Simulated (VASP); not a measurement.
A run of VASP 6.6.1:

File POSCAR:

```
Cu3O2
1.0
   -2.0229820000      2.0229820000      3.6736170000
    2.0229820000     -2.0229820000      3.6736170000
    2.0229820000      2.0229820000     -3.6736170000
Cu O
3 2
Direct
    0.0000000000      0.0000000000      0.0000000000
    0.7500000000      0.2500000000      0.5000000000
    0.2500000000      0.7500000000      0.5000000000
    0.5000000000      0.0000000000      0.5000000000
    0.0000000000      0.5000000000      0.5000000000
```

INCAR.step1

```
PREC = Accurate
ENCUT = 900
ISMEAR = -1
SIGMA = 0.05
LREAL = False
LASPH = True
NELM = 120
NBANDS = 42
GGA = PE
ALGO = Normal
EDIFF = 1E-5
LWAVE = True
LCHARG = False
GGA_COMPAT = False
```

INCAR.step2

```
PREC = Accurate
ENCUT = 900
EDIFF = 1E-6
ISMEAR = -1
SIGMA = 0.05
LREAL = False
LASPH = True
NELM = 120
ALGO = Normal
ISIF = 2
LWAVE = False
LCHARG = False
METAGGA = R2SCAN
LMIXTAU = True
NBANDS = 42
ISTART = 1
GGA_COMPAT = False
```

The input KPOINTS:

```
Automatic mesh
0
Gamma
  9 9 9
```

Potentials or basis: VASP PAW PBE potentials, release 64 (Cu_sv_GW, O).

Launch:

```bash
$ cat potpaw_PBE.64/Cu_sv_GW/POTCAR potpaw_PBE.64/O/POTCAR > POTCAR
$ cp INCAR.step1 INCAR
$ mpirun -np 1 vasp_std > vasp.out
$ cp INCAR.step2 INCAR
$ mpirun -np 1 vasp_std > vasp.out
```

Hardware: 1 thread of Intel(R) Xeon(R) 6975P-C (Granite Rapids), with other jobs on the host.

Estimate the wall time of this run.

It took 23 min on 1 thread of Intel(R) Xeon(R) 6975P-C (Granite Rapids) (shared host), peak memory 0.63 GiB. Counts: k points 75.
